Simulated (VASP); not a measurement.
# MnO (Fm-3m) in VASP: single point with LDA+U

Aim: the single point of MnO with LDA+U.

Program: VASP 6.6.1. These are calculated values, not measurements. Logs are shortened: lines on timing, memory, paths and dates and some standing lists are left out, and cuts for length are marked.

## (1) The cell of the first run

It takes space group Fm-3m (No. 225, cubic). The conventional cell has a = 4.446 Å, b = 4.446 Å, c = 4.446 Å, α = 90.00°, β = 90.00°, γ = 90.00°. Within 2.9 Å of Mn (site symmetry m-3m) lie 6 O at 2.22 Å. O (site symmetry m-3m) has 6 Mn at 2.22 Å within 2.9 Å.

## (2) Single point, LDA+U, collinear spin, ferromagnetic start

File INCAR:

```
PREC = Accurate ; ENCUT = 1340
EDIFF = 1E-6 ; ISMEAR = -1
SIGMA = 0.05 ; LREAL = F
LASPH = T ; NELM = 200
ALGO = Normal ; ISIF = 2
LWAVE = F ; LCHARG = F
ISPIN = 2 ; MAGMOM = 4.5 0
LORBIT = 11 ; LMAXMIX = 4
LDAU = T ; LDAUTYPE = 2
LDAUL = 2 -1 ; LDAUU = 6.2 0
LDAUJ = 0 0 ; LDAUPRINT = 1
GGA = CA ; NBANDS = 22
GGA_COMPAT = F
```

File KPOINTS:

```
Automatic mesh
0
Gamma
  9 9 9
```

File POSCAR:

```
MnO
1.0
    0.0000000000      2.2230000000      2.2230000000
    2.2230000000      0.0000000000      2.2230000000
    2.2230000000      2.2230000000      0.0000000000
Mn O
1 1
Direct
    0.0000000000      0.0000000000      0.0000000000
    0.5000000000      0.5000000000      0.5000000000
```

Potentials or basis: VASP PAW LDA potentials, release 64 (Mn_sv, O_h).

Started as:

```bash
$ cat potpaw_LDA.64/Mn_sv/POTCAR potpaw_LDA.64/O_h/POTCAR > POTCAR
$ mpirun -np 1 vasp_std > vasp.out
```

OUTCAR:

```text
PREC = Accurate
   ENCUT = 1340
   EDIFF = 1E-6
   ISMEAR = -1
   LREAL = F
   LASPH = T
   NELM = 200
   ISIF = 2
   ISPIN = 2
   LORBIT = 11
   GGA = CA

 ion  position               nearest neighbor table
   1  0.000  0.000  0.000-
   2  0.500  0.500  0.500-

  LATTYP: Found a face centered cubic cell.
 ALAT       =     4.4460000000

  Lattice vectors:

 A1 = (   0.0000000000,   2.2230000000,   2.2230000000)
 A2 = (   2.2230000000,   0.0000000000,   2.2230000000)
 A3 = (   2.2230000000,   2.2230000000,   0.0000000000)

Analysis of symmetry for initial positions (statically):
=====================================================================
 Subroutine PRICEL returns:
 Original cell was already a primitive cell.

 Routine SETGRP: Setting up the symmetry group for a
 face centered cubic supercell.

 Subroutine GETGRP returns: Found 48 space group operations
 (whereof 48 operations were pure point group operations)
 out of a pool of 48 trial point group operations.

The static configuration has the point symmetry O_h .

Analysis of symmetry for dynamics (positions and initial velocities):
=====================================================================
 Subroutine PRICEL returns:
 Original cell was already a primitive cell.

 Routine SETGRP: Setting up the symmetry group for a
 face centered cubic supercell.

 Subroutine GETGRP returns: Found 48 space group operations
 (whereof 48 operations were pure point group operations)
 out of a pool of 48 trial point group operations.

The dynamic configuration has the point symmetry O_h .

Analysis of structural, dynamic, and magnetic symmetry:
=====================================================================
 Subroutine PRICEL returns:
 Original cell was already a primitive cell.

 Routine SETGRP: Setting up the symmetry group for a
 face centered cubic supercell.

 Subroutine GETGRP returns: Found 48 space group operations
 (whereof 48 operations were pure point group operations)
 out of a pool of 48 trial point group operations.

The overall configuration has the point symmetry O_h .

 Subroutine INISYM returns: Found 48 space group operations
 (whereof 48 operations are pure point group operations),
 and found     1 'primitive' translations

----------------------------------------------------------------------------------------

                                     Primitive cell

  volume of cell :      21.9709

  direct lattice vectors                    reciprocal lattice vectors
     0.000000000  2.223000000  2.223000000    -0.224921278  0.224921278  0.224921278
     2.223000000  0.000000000  2.223000000     0.224921278 -0.224921278  0.224921278
     2.223000000  2.223000000  0.000000000     0.224921278  0.224921278 -0.224921278

  length of vectors
     3.143796749  3.143796749  3.143796749     0.389575080  0.389575080  0.389575080

  position of ions in fractional coordinates (direct lattice)
     0.000000000  0.000000000  0.000000000
     0.500000000  0.500000000  0.500000000

  ion indices of the primitive-cell ions
   primitive index   ion index
                 1           1
                 2           2

----------------------------------------------------------------------------------------

 KPOINTS: Automatic mesh

Automatic generation of k-mesh.
 Grid dimensions read from file:
 generate k-points for:    9    9    9

 Generating k-lattice:

  Cartesian coordinates                     Fractional coordinates (reciprocal lattice)
[... 54 lines left out ...]
   ISPIN  =      2    spin polarized calculation?
   LNONCOLLINEAR =      F non collinear calculations
   LSORBIT =      F    spin-orbit coupling
   LASPH  =      T    aspherical Exc in radial PAW
   ENCUT  = 1340.0 eV  98.49 Ry    9.92 a.u.   9.38  9.38  9.38*2*pi/ulx,y,z
   NELM   =    200;   NELMIN=  2; NELMDL= -5     # of ELM steps
   EDIFF  = 0.1E-05   stopping-criterion for ELM
   LREAL  =      F    real-space projection
[... 7 lines left out ...]
   TEBEG  =    0.0;   TEEND  =   0.0 temperature during run
   PSTRESS=    0.0 pullay stress
   NELECT =      21.0000    total number of electrons
   NUPDOWN=      -1.0000    fix difference up-down
   EMIN   =  10.00;   EMAX   =-10.00  energy-range for DOS
   EFERMI =   0.00;   METHOD = LEGACY
   ISMEAR =    -1;   SIGMA  =   0.05  broadening in eV -4-tet -1-fermi 0-gaus
   EFERMI_NEDOS =   21; number of points for ismear=-14 and -15
   IALGO  =     38    algorithm
   IMIX   =      4    mixing-type and parameters
     AMIX     =   0.40;   BMIX     =  1.00
     AMIX_MAG =   1.60;   BMIX_MAG =  1.00
  volume/ion in A,a.u.               =      10.99        74.13
  Fermi-wavevector in a.u.,A,eV,Ry     =   1.612619  3.047408 35.382500  2.600540
  Thomas-Fermi vector in A             =   2.707820
   LORBIT       =     11    0 simple, 1 ext, 2 COOP (PROOUT), +10 PAW based schemes
 LDA+U is selected, type is set to LDAUTYPE =  2
   angular momentum for each species LDAUL =     2   -1
   U (eV)           for each species LDAUU =   6.2  0.0
   J (eV)           for each species LDAUJ =   0.0  0.0
   GGA     = CA    functional components
   LHFCALC =     F    Hartree Fock is set to
   AEXX    =    0.0000 exact exchange contribution
   IVDW    =     0    specifies the selected vdW correction
   LEPSILON=     F    determine dielectric tensor
   LRPA    =     F    only Hartree local field effects (RPA)
 spin polarized calculation
  energy-cutoff  :     1340.00
  volume of cell :       21.97
 maximum number of plane-waves:      2473
 NGX is ok and might be reduce to    40

atom =   1  type =  1  l = 2

 onsite density matrix

spin component  1

  0.9256  0.0000  0.0000  0.0000 -0.0000
  0.0000  0.9256  0.0000  0.0000 -0.0000
  0.0000  0.0000  0.9592  0.0000 -0.0000
  0.0000  0.0000  0.0000  0.9256 -0.0000
 -0.0000 -0.0000 -0.0000 -0.0000  0.9592

spin component  2

  0.0126 -0.0000 -0.0000 -0.0000  0.0000
 -0.0000  0.0126 -0.0000 -0.0000  0.0000
 -0.0000 -0.0000  0.0469 -0.0000  0.0000
 -0.0000 -0.0000 -0.0000  0.0126  0.0000
  0.0000  0.0000  0.0000  0.0000  0.0469

 occupancies and eigenvectors

  o =  0.0126  v =  0.0000  0.0000  0.0000  0.0000  0.0000  0.9997  0.0034  0.0000  0.0249 -0.0000      0.0000  0.0000  0.0000  0.0000  0.0000  0.0000  0.0000  0.0000  0.0000  0.0000
  o =  0.0126  v =  0.0000  0.0000  0.0000  0.0000  0.0000 -0.0250  0.0645  0.0000  0.9976 -0.0000      0.0000  0.0000  0.0000  0.0000  0.0000  0.0000  0.0000  0.0000  0.0000  0.0000
  o =  0.0126  v =  0.0000  0.0000  0.0000  0.0000  0.0000 -0.0018  0.9979 -0.0000 -0.0646 -0.0000      0.0000  0.0000  0.0000  0.0000  0.0000  0.0000  0.0000  0.0000  0.0000  0.0000
  o =  0.0469  v =  0.0000  0.0000  0.0000  0.0000  0.0000  0.0000 -0.0000 -0.9999  0.0000  0.0162      0.0000  0.0000  0.0000  0.0000  0.0000  0.0000  0.0000  0.0000  0.0000  0.0000
  o =  0.0469  v =  0.0000  0.0000  0.0000  0.0000  0.0000 -0.0000 -0.0000 -0.0162 -0.0000 -0.9999      0.0000  0.0000  0.0000  0.0000  0.0000  0.0000  0.0000  0.0000  0.0000  0.0000
  o =  0.9256  v =  0.0000  0.9981 -0.0000 -0.0612 -0.0000  0.0000  0.0000  0.0000  0.0000  0.0000      0.0000  0.0000  0.0000  0.0000  0.0000  0.0000  0.0000  0.0000  0.0000  0.0000
  o =  0.9256  v =  0.0000 -0.0612  0.0000 -0.9981 -0.0000  0.0000  0.0000  0.0000  0.0000  0.0000      0.0000  0.0000  0.0000  0.0000  0.0000  0.0000  0.0000  0.0000  0.0000  0.0000
  o =  0.9256  v =  1.0000  0.0000  0.0000  0.0000  0.0000  0.0000  0.0000  0.0000  0.0000  0.0000      0.0000  0.0000  0.0000  0.0000  0.0000  0.0000  0.0000  0.0000  0.0000  0.0000
  o =  0.9592  v =  0.0000  0.0000  0.0121 -0.0000  0.9999  0.0000  0.0000  0.0000  0.0000  0.0000      0.0000  0.0000  0.0000  0.0000  0.0000  0.0000  0.0000  0.0000  0.0000  0.0000
  o =  0.9592  v =  0.0000  0.0000  0.9999  0.0000 -0.0121  0.0000  0.0000  0.0000  0.0000  0.0000      0.0000  0.0000  0.0000  0.0000  0.0000  0.0000  0.0000  0.0000  0.0000  0.0000

 number of electron      21.0000003 magnetization       5.0000179

 Free energy of the ion-electron system (eV)
  ---------------------------------------------------
  ext. energy  EPLUGINS =         0.00000000
  ---------------------------------------------------
  free energy    TOTEN  =       -15.82290011 eV

  energy without entropy =      -15.82289302  energy(sigma->0) =      -15.82289657

 E-fermi :   8.6552     XC(G=0): -12.3854

 val. band max:        8.2185170990   @ k =   0.4444   0.0000   0.0000
 cond. band min:       8.9083019476   @ k =   0.0000   0.0000   0.0000
 fundamental gap:      0.6897848486
 Fermi energy:         8.6552285063

 spin component 1

 k-point     1 :       0.0000    0.0000    0.0000
  band No.  band energies     occupation
      1     -71.3426      1.00000
      2     -40.5579      1.00000
      3     -40.5579      1.00000
      4     -40.5579      1.00000
      5     -10.4755      1.00000
      6       3.8358      1.00000
[... 1193 lines left out ...]
     21      37.7604      0.00000
     22      37.7604      0.00000

 [... further k-points ...]

------------------------ aborting loop because EDIFF is reached ----------------------------------------

  FORCE on cell =-STRESS in cart. coord.  units (eV):
  Direction    XX          YY          ZZ          XY          YZ          ZX
  --------------------------------------------------------------------------------------
  -------------------------------------------------------------------------------------
  Total       -0.7230324     -0.7230324     -0.7230324      0.0000000     -0.0000000     -0.0000000
  in kB      -52.7254087    -52.7254087    -52.7254087      0.0000000     -0.0000000     -0.0000000
  external PRESSURE =     -52.7254087 kB  Pullay stress =       0.0000000 kB

 VOLUME and BASIS-vectors are now :
 -----------------------------------------------------------------------------
  energy-cutoff  :     1340.00
  volume of cell :       21.97
      direct lattice vectors                 reciprocal lattice vectors
     0.000000000  2.223000000  2.223000000    -0.224921278  0.224921278  0.224921278
     2.223000000  0.000000000  2.223000000     0.224921278 -0.224921278  0.224921278
     2.223000000  2.223000000  0.000000000     0.224921278  0.224921278 -0.224921278

 POSITION                                       TOTAL-FORCE (eV/Angst)
 -----------------------------------------------------------------------------------
      0.00000      0.00000      0.00000         0.000000      0.000000      0.000000
      2.22300      2.22300      2.22300         0.000000      0.000000      0.000000
 -----------------------------------------------------------------------------------
    total drift:                                0.000000     -0.000000     -0.000000

  FREE ENERGIE OF THE ION-ELECTRON SYSTEM (eV)
  ---------------------------------------------------
  free  energy   TOTEN  =       -15.8229001107 eV

  energy  without entropy=      -15.8228930222  energy(sigma->0) =      -15.82289657

 total charge

# of ion       s       p       d       tot
------------------------------------------
    1        2.120   6.014   4.801  12.935
    2        1.025   2.309   0.000   3.333
--------------------------------------------------
tot          3.145   8.323   4.801  16.268

 magnetization (x)

# of ion       s       p       d       tot
------------------------------------------
    1        0.019   0.013   4.542   4.574
    2        0.020   0.101   0.000   0.121
--------------------------------------------------
tot          0.039   0.114   4.542   4.696
```

It took 3.2 min on 1 thread of AMD EPYC 7R13 (Zen 3), shared host; peak memory 0.24 GiB.

Results:

| Item | Value |
| --- | --- |
| Free energy | -15.8229 eV |
| Pressure | -5.3 GPa |
| Band gap on the k mesh | 0.69 eV (least direct gap 2.76 eV) |
| Net moment | 5.00 μB per cell |
| Site moments | Mn +4.57; O +0.12 μB |
| Valence electrons inside the program's atomic spheres | Mn 12.94; O 3.33 |

Levels at points of the mesh, in eV from the valence-band top:
Spin up:
| k point | band 9 | band 10 | band 11 | band 12 | band 13 | band 14 | band 15 | band 16 | band 17 | band 18 |
| --- | --- | --- | --- | --- | --- | --- | --- | --- | --- | --- |
| (0.00, 0.00, 0.00) | -4.15 | -4.15 | -2.44 | -2.44 | -2.44 | 0.69 | 14.92 | 16.32 | 16.32 | 16.32 |
Spin down:
```csv
k point,band 5,band 6,band 7,band 8,band 9,band 10,band 11,band 12
"(0.00, 0.00, 0.00)",-18.28,-2.07,-2.07,-2.07,1.75,3.94,3.94,3.94
```

Eigenvalues of the final occupation matrices:
| site | spin | trace | eigenvalues |
| --- | --- | --- | --- |
| site 1 d | 1 | 4.70 | 0.93 0.93 0.93 0.96 0.96 |
| site 1 d | 2 | 0.13 | 0.01 0.01 0.01 0.05 0.05 |

Caveat: the cell stands under tension; an odd mesh through Γ misses points on the zone boundary, where band edges can lie; a cell with one magnetic atom can't hold antiferromagnetic order, which such compounds often take.
